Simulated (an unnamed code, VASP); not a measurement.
# One calculation of Cr, two programs

```
Cr
1.0
     2.84863    0.00000    0.00000
     0.00000    2.84863    0.00000
     0.00000    0.00000   15.84860
Cr
3
Direct
  0.00000 0.00000 0.41013
  0.50000 0.50000 0.50000
  0.00000 0.00000 0.58987
```

Alike in both runs: task relaxation of the atoms; functional PBE; k mesh 14 × 14 × 1; occupations fermi-dirac, width 0.1 eV; collinear spin.

|  | VASP | unnamed code |
| --- | --- | --- |
| version | VASP 6.6.1 | unnamed code |
| potentials or method | VASP PAW PBE potentials, release 64 (Cr_pv) | PAW with the unnamed code's default frozen-core files, scalar-relativistic |
| plane-wave cutoff (eV) | 520 | 420 |
| valence electrons in the cell | 36 | 42 |

The unnamed code gave:

- net moment per atom (μB): 1.49
- size of the moment on the site where the two differ most (μB): 2.74

Q: What did VASP give for the same quantities?

A: net moment per atom (μB): 1.49; size of the moment on the site where the two differ most (μB): 2.94.

Site moments also hang on the region over which each program counts them. VASP's potentials hold 36 valence electrons a cell and the unnamed code's 42, so a difference there can come from the potentials and not from the codes. The unnamed code's warnings: seeded moment not kept, stress scf threshold loose, vacuum density over bound.

How long it took:

- unnamed code: 67 s of wall time on 2 threads of an Arm Neoverse V1, started by `dft run input.yaml --threads 2 --pin off --max-ram 4096MiB --backend cpu --events-out ev --progress --plain --runs-dir out`.

Each time is that of a single run on a shared host, so it is rough. The unnamed code's time covers its whole relaxation, of 4 steps. The unnamed code was a development build. These times show the scale of the cost.
